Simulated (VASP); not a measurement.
# AlN (P6_3mc) in VASP: further runs

The runs below take AlN through single point, relaxation of cell and atoms, with r2SCAN.

Everything below comes from runs of VASP 6.6.1. Logs are shortened: lines on timing, memory, paths and dates and some standing lists are left out, and cuts for length are marked.

### Step 1. The cell of the first run

It takes space group P6_3mc (No. 186, hexagonal). Conventional cell: a = 3.107 Å, b = 3.107 Å, c = 4.979 Å, α = 90.00°, β = 90.00°, γ = 120.00°. Within 2.5 Å of Al (site symmetry 3m) lie 4 N at 1.89 to 1.90 Å. Within 2.5 Å of N (site symmetry 3m) lie 4 Al at 1.89 to 1.90 Å.

### Step 2. Single point, r2SCAN

The input, POSCAR:

```
AlN
1.0
    3.1067779176      0.0000000000      0.0000000000
   -1.5533889588      2.6905486005      0.0000000000
    0.0000000000      0.0000000000      4.9788412187
Al N
2 2
Direct
    0.6666666667      0.3333333333      0.4968078600
    0.3333333333      0.6666666667      0.9968078600
    0.6666666667      0.3333333333      0.8781921400
    0.3333333333      0.6666666667      0.3781921400
```

The input, INCAR.step1:

```
PREC     = Accurate       # precision mode
ENCUT    = 520            # plane-wave cutoff, eV
ISMEAR   = 0              # smearing method
SIGMA    = 0.1            # smearing width, eV
LREAL    = False          # projectors in reciprocal space
LASPH    = True           # aspherical terms in the spheres
NELM     = 100            # most SCF steps
NBANDS   = 16             # bands
GGA      = PE             # functional
ALGO     = Normal         # electronic algorithm
EDIFF    = 1E-4           # SCF threshold, eV
LWAVE    = True           # write WAVECAR
LCHARG   = False          # write CHGCAR
```

The input, INCAR.step2:

```
PREC     = Accurate       # precision mode
ENCUT    = 520            # plane-wave cutoff, eV
EDIFF    = 1E-6           # SCF threshold, eV
ISMEAR   = 0              # smearing method
SIGMA    = 0.1            # smearing width, eV
LREAL    = False          # projectors in reciprocal space
LASPH    = True           # aspherical terms in the spheres
NELM     = 100            # most SCF steps
ALGO     = Normal         # electronic algorithm
ISIF     = 2              # what is computed and relaxed
LWAVE    = False          # write WAVECAR
LCHARG   = False          # write CHGCAR
METAGGA  = R2SCAN         # meta-GGA
LMIXTAU  = True         
NBANDS   = 16             # bands
ISTART   = 1
```

The input, KPOINTS:

```
Automatic mesh
0
Gamma
  6 6 4
```

Potentials or basis: VASP PAW PBE potentials, release 64 (Al, N).

Started as:

```bash
> cat potpaw_PBE.64/Al/POTCAR potpaw_PBE.64/N/POTCAR > POTCAR
> cp INCAR.step1 INCAR
> mpirun -np 1 vasp_std > vasp.out
> cp INCAR.step2 INCAR
> mpirun -np 1 vasp_std > vasp.out
```

OUTCAR:

```text
PREC = Accurate
   ENCUT = 520
   EDIFF = 1E-6
   ISMEAR = 0
   LREAL = False
   LASPH = True
   NELM = 100
   ISIF = 2
   METAGGA = R2SCAN
   ISTART = 1

 ion  position               nearest neighbor table
   1  0.667  0.333  0.497-   4 1.89   4 1.89   4 1.89   3 1.90   2 3.07   2 3.07   2 3.07   2 3.07
                             2 3.07   2 3.07
   2  0.333  0.667  0.997-   3 1.89   3 1.89   3 1.89   4 1.90   1 3.07   1 3.07   1 3.07   1 3.07
                             1 3.07   1 3.07
   3  0.667  0.333  0.878-   2 1.89   2 1.89   2 1.89   1 1.90
   4  0.333  0.667  0.378-   1 1.89   1 1.89   1 1.89   2 1.90

  LATTYP: Found a hexagonal cell.
 ALAT       =     3.1067779176
 C/A-ratio  =     1.6025739048

  Lattice vectors:

 A1 = (   3.1067779176,   0.0000000000,   0.0000000000)
 A2 = (  -1.5533889588,   2.6905486005,   0.0000000000)
 A3 = (   0.0000000000,   0.0000000000,   4.9788412187)

Analysis of symmetry for initial positions (statically):
=====================================================================
 Subroutine PRICEL returns:
 Original cell was already a primitive cell.

 Routine SETGRP: Setting up the symmetry group for a
 hexagonal supercell.

 Subroutine GETGRP returns: Found 12 space group operations
 (whereof  6 operations were pure point group operations)
 out of a pool of 24 trial point group operations.

The static configuration has the point symmetry C_3v.
 The point group associated with its full space group is C_6v.

Analysis of symmetry for dynamics (positions and initial velocities):
=====================================================================
 Subroutine PRICEL returns:
 Original cell was already a primitive cell.

 Routine SETGRP: Setting up the symmetry group for a
 hexagonal supercell.

 Subroutine GETGRP returns: Found 12 space group operations
 (whereof  6 operations were pure point group operations)
 out of a pool of 24 trial point group operations.

The dynamic configuration has the point symmetry C_3v.
 The point group associated with its full space group is C_6v.

 Subroutine INISYM returns: Found 12 space group operations
 (whereof  6 operations are pure point group operations),
 and found     1 'primitive' translations

----------------------------------------------------------------------------------------

                                     Primitive cell

  volume of cell :      41.6178

  direct lattice vectors                    reciprocal lattice vectors
     3.106777918  0.000000000  0.000000000     0.321876885  0.185835706  0.000000000
    -1.553388959  2.690548601  0.000000000     0.000000000  0.371671413  0.000000000
     0.000000000  0.000000000  4.978841219     0.000000000  0.000000000  0.200849948

  length of vectors
     3.106777918  3.106777918  4.978841219     0.371671413  0.371671413  0.200849948

  position of ions in fractional coordinates (direct lattice)
     0.666666667  0.333333333  0.496807860
     0.333333333  0.666666667  0.996807860
     0.666666667  0.333333333  0.878192140
     0.333333333  0.666666667  0.378192140

  ion indices of the primitive-cell ions
   primitive index   ion index
                 1           1
                 2           2
                 3           3
                 4           4

----------------------------------------------------------------------------------------

 KPOINTS: Automatic mesh

Automatic generation of k-mesh.
 Grid dimensions read from file:
 generate k-points for:    6    6    4

 Generating k-lattice:

  Cartesian coordinates                     Fractional coordinates (reciprocal lattice)
     0.053646148  0.030972618  0.000000000     0.166666667  0.000000000  0.000000000
     0.000000000  0.061945235  0.000000000     0.000000000  0.166666667  0.000000000
     0.000000000  0.000000000  0.050212487     0.000000000  0.000000000  0.250000000

  Length of vectors
     0.061945235  0.061945235  0.050212487

  Shift w.r.t. Gamma in fractional coordinates (k-lattice)
     0.000000000  0.000000000  0.000000000

 Subroutine IBZKPT returns following result:
 ===========================================

 Found     21 irreducible k-points:

 Following reciprocal coordinates:
            Coordinates               Weight
  0.000000  0.000000  0.000000      1.000000
  0.166667 -0.000000  0.000000      6.000000
  0.333333 -0.000000  0.000000      6.000000
  0.500000 -0.000000  0.000000      3.000000
  0.166667  0.166667  0.000000      6.000000
  0.333333  0.166667  0.000000     12.000000
[... 13 lines left out ...]
  0.333333  0.166667  0.500000     12.000000
  0.333333  0.333333  0.500000      2.000000
   k-points           NKPTS =     21   k-points in BZ     NKDIM =     21   number of bands    NBANDS=     16
   number of dos      NEDOS =    301   number of ions     NIONS =      4
   total plane-waves  NPLWV =  23040
   dimension x,y,z NGX =    24 NGY =   24 NGZ =   40
   dimension x,y,z NGXF=    48 NGYF=   48 NGZF=   80
   ions per type =               2   2
   NGX,Y,Z   is equivalent  to a cutoff of  12.84, 12.84, 13.36 a.u.
   NGXF,Y,Z  is equivalent  to a cutoff of  25.69, 25.69, 26.71 a.u.
 SYSTEM =  unknown system
   PREC   = accura    normal or accurate (medium, high low for compatibility)
   ISTART =      1    job   : 0-new  1-cont  2-samecut
   ICHARG =      0    charge: 1-file 2-atom 10-const
   ISPIN  =      1    spin polarized calculation?
   LNONCOLLINEAR =      F non collinear calculations
   LSORBIT =      F    spin-orbit coupling
   LASPH  =      T    aspherical Exc in radial PAW
   ENCUT  =  520.0 eV  38.22 Ry    6.18 a.u.   5.78  5.78  9.26*2*pi/ulx,y,z
   NELM   =    100;   NELMIN=  2; NELMDL=  0     # of ELM steps
   EDIFF  = 0.1E-05   stopping-criterion for ELM
   LREAL  =      F    real-space projection
   EDIFFG = 0.1E-04   stopping-criterion for IOM
   NSW    =      0    number of steps for IOM
   IBRION =     -1    ionic relax: 0-MD 1-quasi-New 2-CG
   NFREE  =      0    steps in history (QN), initial steepest desc. (CG)
   ISIF   =      2    stress and relaxation
   ISYM   =      2    0-nonsym 1-usesym 2-fastsym
   POTIM  = 0.5000    time-step for ionic-motion
   TEBEG  =    0.0;   TEEND  =   0.0 temperature during run
   PSTRESS=    0.0 pullay stress
   NELECT =      16.0000    total number of electrons
   NUPDOWN=      -1.0000    fix difference up-down
   EMIN   =  10.00;   EMAX   =-10.00  energy-range for DOS
   EFERMI =   0.00;   METHOD = LEGACY
   ISMEAR =     0;   SIGMA  =   0.10  broadening in eV -4-tet -1-fermi 0-gaus
   EFERMI_NEDOS =   21; number of points for ismear=-14 and -15
   IALGO  =     38    algorithm
   IMIX   =      4    mixing-type and parameters
     AMIX     =   0.40;   BMIX     =  1.00
     AMIX_MAG =   1.60;   BMIX_MAG =  1.00
  volume/ion in A,a.u.               =      10.40        70.21
  Fermi-wavevector in a.u.,A,eV,Ry     =   1.190388  2.249506 19.279762  1.417023
  Thomas-Fermi vector in A             =   2.326473
   LORBIT       =      0    0 simple, 1 ext, 2 COOP (PROOUT), +10 PAW based schemes
   METAGGA = R2SCAN    functional components
   LHFCALC =     F    Hartree Fock is set to
   AEXX    =    0.0000 exact exchange contribution
   IVDW    =     0    specifies the selected vdW correction
   LEPSILON=     F    determine dielectric tensor
   LRPA    =     F    only Hartree local field effects (RPA)
 non-spin polarized calculation
 Gauss-broadening in eV      SIGMA  =   0.10
  energy-cutoff  :      520.00
  volume of cell :       41.62
 maximum number of plane-waves:      1152
 NGX is ok and might be reduce to    24
   NGX = 11   NGY = 11   NGZ = 19

 number of electron      15.9999997 magnetization

 Free energy of the ion-electron system (eV)
  ---------------------------------------------------
  ext. energy  EPLUGINS =         0.00000000
  ---------------------------------------------------
  free energy    TOTEN  =       -38.45569416 eV

  energy without entropy =      -38.45569416  energy(sigma->0) =      -38.45569416

 E-fermi :   6.3684     XC(G=0): -11.4160

 val. band max:        5.9137264341   @ k =   0.0000   0.0000   0.0000
 cond. band min:      10.8363151840   @ k =   0.0000   0.0000   0.0000
 fundamental gap:      4.9225887499
 Fermi energy:         6.3684394021

 k-point     1 :       0.0000    0.0000    0.0000
  band No.  band energies     occupation
      1     -10.0623      2.00000
      2      -7.9407      2.00000
      3      -0.1529      2.00000
      4       5.0349      2.00000
      5       5.0349      2.00000
      6       5.6955      2.00000
[... 8 lines left out ...]
     15      20.0417      0.00000
     16      20.0417      0.00000

 k-point     2 :       0.1667   -0.0000    0.0000
  band No.  band energies     occupation
      1      -9.7136      2.00000
      2      -7.7543      2.00000
      3       0.2722      2.00000
      4       3.6162      2.00000
      5       4.4124      2.00000
      6       4.6356      2.00000
[... 8 lines left out ...]
     15      19.2978      0.00000
     16      19.5716      0.00000

 k-point     3 :       0.3333   -0.0000    0.0000
  band No.  band energies     occupation
      1      -8.8216      2.00000
      2      -7.4264      2.00000
      3       1.3721      2.00000
      4       1.4354      2.00000
      5       2.5513      2.00000
      6       4.0333      2.00000
[... 8 lines left out ...]
     15      19.0593      0.00000
     16      21.4253      0.00000

 k-point     4 :       0.5000   -0.0000    0.0000
  band No.  band energies     occupation
      1      -8.1148      2.00000
      2      -7.4260      2.00000
      3       0.4028      2.00000
      4       1.6975      2.00000
      5       2.5280      2.00000
      6       3.7816      2.00000
[... 8 lines left out ...]
     15      19.7806      0.00000
     16      22.2321      0.00000

 k-point     5 :       0.1667    0.1667    0.0000
  band No.  band energies     occupation
      1      -9.0868      2.00000
      2      -7.4909      2.00000
      3       1.0720      2.00000
      4       2.4872      2.00000
      5       2.5092      2.00000
      6       4.2060      2.00000
[... 8 lines left out ...]
     15      19.5499      0.00000
     16      21.0035      0.00000

 k-point     6 :       0.3333    0.1667    0.0000
  band No.  band energies     occupation
      1      -8.1820      2.00000
      2      -7.3696      2.00000
      3       0.8986      2.00000
      4       1.9515      2.00000
      5       2.3884      2.00000
      6       3.1075      2.00000
[... 8 lines left out ...]
     15      19.4077      0.00000
     16      21.7871      0.00000
[... 210 lines left out ...]
 k-point    18 :       0.5000   -0.0000    0.5000
  band No.  band energies     occupation
      1      -7.7479      2.00000
      2      -7.7479      2.00000
      3       0.2533      2.00000
      4       0.2533      2.00000
      5       4.4208      2.00000
      6       4.4208      2.00000
[... 8 lines left out ...]
     15      20.1689      0.00000
     16      20.1689      0.00000

 k-point    19 :       0.1667    0.1667    0.5000
  band No.  band energies     occupation
      1      -8.3712      2.00000
      2      -8.3712      2.00000
      3       1.6491      2.00000
      4       1.6491      2.00000
      5       4.0481      2.00000
      6       4.0481      2.00000
[... 8 lines left out ...]
     15      19.8602      0.00000
     16      19.8602      0.00000

 k-point    20 :       0.3333    0.1667    0.5000
  band No.  band energies     occupation
      1      -7.7655      2.00000
      2      -7.7655      2.00000
      3       0.7046      2.00000
      4       0.7046      2.00000
      5       3.2540      2.00000
      6       3.2540      2.00000
[... 8 lines left out ...]
     15      20.4302      0.00000
     16      20.4302      0.00000

 k-point    21 :       0.3333    0.3333    0.5000
  band No.  band energies     occupation
      1      -7.5483      2.00000
      2      -7.5483      2.00000
      3       1.0475      2.00000
      4       1.0475      2.00000
      5       1.9983      2.00000
      6       1.9983      2.00000
[... 8 lines left out ...]
     15      20.6817      0.00000
     16      20.6817      0.00000

------------------------ aborting loop because EDIFF is reached ----------------------------------------

  FORCE on cell =-STRESS in cart. coord.  units (eV):
  Direction    XX          YY          ZZ          XY          YZ          ZX
  --------------------------------------------------------------------------------------
  -------------------------------------------------------------------------------------
  Total       -0.1186005     -0.1186005     -0.0843704      0.0000000      0.0000000     -0.0000000
  in kB       -4.5658109     -4.5658109     -3.2480411      0.0000000      0.0000000     -0.0000000
  external PRESSURE =      -4.1265543 kB  Pullay stress =       0.0000000 kB

 VOLUME and BASIS-vectors are now :
 -----------------------------------------------------------------------------
  energy-cutoff  :      520.00
  volume of cell :       41.62
      direct lattice vectors                 reciprocal lattice vectors
     3.106777918  0.000000000  0.000000000     0.321876885  0.185835706  0.000000000
    -1.553388959  2.690548601  0.000000000     0.000000000  0.371671413  0.000000000
     0.000000000  0.000000000  4.978841219     0.000000000  0.000000000  0.200849948

 POSITION                                       TOTAL-FORCE (eV/Angst)
 -----------------------------------------------------------------------------------
      1.55339      0.89685      2.47353        -0.000000      0.000000     -0.016496
     -0.00000      1.79370      4.96295         0.000000      0.000000     -0.016496
      1.55339      0.89685      4.37238        -0.000000     -0.000000      0.016496
     -0.00000      1.79370      1.88296        -0.000000      0.000000      0.016496
 -----------------------------------------------------------------------------------
    total drift:                               -0.000000     -0.000000     -0.017807

  FREE ENERGIE OF THE ION-ELECTRON SYSTEM (eV)
  ---------------------------------------------------
  free  energy   TOTEN  =       -38.4556941642 eV

  energy  without entropy=      -38.4556941642  energy(sigma->0) =      -38.45569416
```

Run time: 36 s. Hardware: 1 thread of Intel Xeon 6975P-C (Granite Rapids), shared host; peak memory 0.16 GiB.

Results:

```
Free energy            : -38.4557 eV
Pressure               : -0.4 GPa
Largest force          : 0.016 eV/Å
Band gap on the k mesh : 4.92 eV, direct
```

Forces on the atoms (eV/Å):
```
Al   0.000  0.000 -0.016
Al   0.000  0.000 -0.016
N    0.000  0.000  0.016
N    0.000  0.000  0.016
```

Caveat: the PAW data sets were made with another functional, which shifts forces and pressure a little.

### Step 3. Single point, r2SCAN

This run uses another cell than the first one, of 11.26 Å³/atom, 1.082 times its volume.

The input, POSCAR:

```
AlN
1.0
    3.1726132530      0.0000000000      0.0000000000
   -1.5863066265      2.7475636735      0.0000000000
    0.0000000000      0.0000000000      5.1665105932
Al N
2 2
Direct
    0.6666666667      0.3333333333      0.4991072756
    0.3333333333      0.6666666667      0.9991072756
    0.6666666667      0.3333333333      0.8758927244
    0.3333333333      0.6666666667      0.3758927244
```

The input, INCAR.step1:

```
SYSTEM = AlN
PREC = Accurate ; ENCUT = 520
ISMEAR = 0 ; SIGMA = 0.1
LREAL = .FALSE. ; LASPH = .TRUE.
NELM = 100 ; NBANDS = 16
GGA = PE ; ALGO = Normal
EDIFF = 1E-4 ; LWAVE = .TRUE.
LCHARG = .FALSE.
```

The input, INCAR.step2:

```
SYSTEM = AlN
PREC = Accurate ; ENCUT = 520
EDIFF = 1E-6 ; ISMEAR = 0
SIGMA = 0.1 ; LREAL = .FALSE.
LASPH = .TRUE. ; NELM = 100
ALGO = Normal ; ISIF = 2
LWAVE = .FALSE. ; LCHARG = .FALSE.
METAGGA = R2SCAN ; LMIXTAU = .TRUE.
NBANDS = 16 ; ISTART = 1
```

The input, KPOINTS:

```
Automatic mesh
0
G
  6 6 4
  0 0 0
```

Potentials or basis: VASP PAW PBE potentials, release 64 (Al, N).

Started as:

```bash
> cat potpaw_PBE.64/Al/POTCAR potpaw_PBE.64/N/POTCAR > POTCAR
> cp INCAR.step1 INCAR
> mpirun -np 1 vasp_std > vasp.out
> cp INCAR.step2 INCAR
> mpirun -np 1 vasp_std > vasp.out
```

It took 32 s on 1 thread of Intel Xeon 6975P-C (Granite Rapids), shared host; peak memory 0.15 GiB.

It converged, with:

```yaml
Free_energy: -38.2822 eV
Pressure: -14.6 GPa
Largest_force: 0.126 eV/Å
Band_gap_on_the_k_mesh: 4.31 eV, direct
```

Forces on the atoms (eV/Å):
```
Al   0.000  0.000 -0.126
Al   0.000  0.000 -0.126
N    0.000  0.000  0.126
N    0.000  0.000  0.126
```

Stress tensor (GPa, compression positive):
```
-13.66   0.00   0.00
  0.00 -13.66   0.00
  0.00   0.00 -16.39
```

Levels at points of the mesh, in eV from the valence-band top:
```
           k point  band 6  band 7  band 8  band 9  band 10  band 11
(0.00, 0.00, 0.00)   -0.02   -0.02    0.00    4.31     7.10    10.94
(0.50, 0.00, 0.00)   -1.82   -1.58   -0.54    6.25     6.46     8.47
(0.00, 0.00, 0.50)   -0.33   -0.33   -0.33    6.70     6.70    10.69
(0.50, 0.00, 0.50)   -1.27   -1.24   -1.24    5.77     5.77     9.77
```

Caveat: the PAW data sets were made with another functional, which shifts forces and pressure a little. r2SCAN opens gaps a little over a GGA but as a rule still falls short of measured ones.

[end of part 1 of 2]
